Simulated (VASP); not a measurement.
Here is a VASP 6.6.1 calculation.

Contents of INCAR:

```
PREC = Accurate
ENCUT = 520
EDIFF = 1E-7
ISMEAR = -1
SIGMA = 0.08
LREAL = False
LASPH = True
NELM = 60
ALGO = Normal
ISIF = 2
LWAVE = False
LCHARG = False
GGA = PE
NBANDS = 22
```

KPOINTS

```
regular mesh
0
Gamma
  17 17 6
```

The input POSCAR:

```
Pd
1.0
    0.0000000000      1.9726083335     -1.9726083335
   -1.9726083335      0.0000000000      1.9726083335
    3.9452166670      3.9452166670      3.9452166670
Pd
3
Direct
    0.0000000000      0.0000000000      0.0000000000
    0.3333333330      0.6666666670      0.3333333330
    0.6666666670      0.3333333330      0.6666666670
```

Potentials or basis: VASP PAW PBE potentials, release 64 (Pd).

The run is started by

```sh
$ cat potpaw_PBE.64/Pd/POTCAR > POTCAR
$ mpirun -np 1 vasp_std > vasp.out
```

(1) Predict the band gap on the k mesh.

(2) What does it give for the pressure?

## Answers

(1) zero (bands 15 and 16 overlap by 1.17 eV).

(2) -0.3 GPa.

Run time: the PBE single point behind this (3 atoms in its input) needed 83 s (wall time) on one MPI rank of Intel Xeon 8481C. The host was shared with other jobs, which can slow a run.
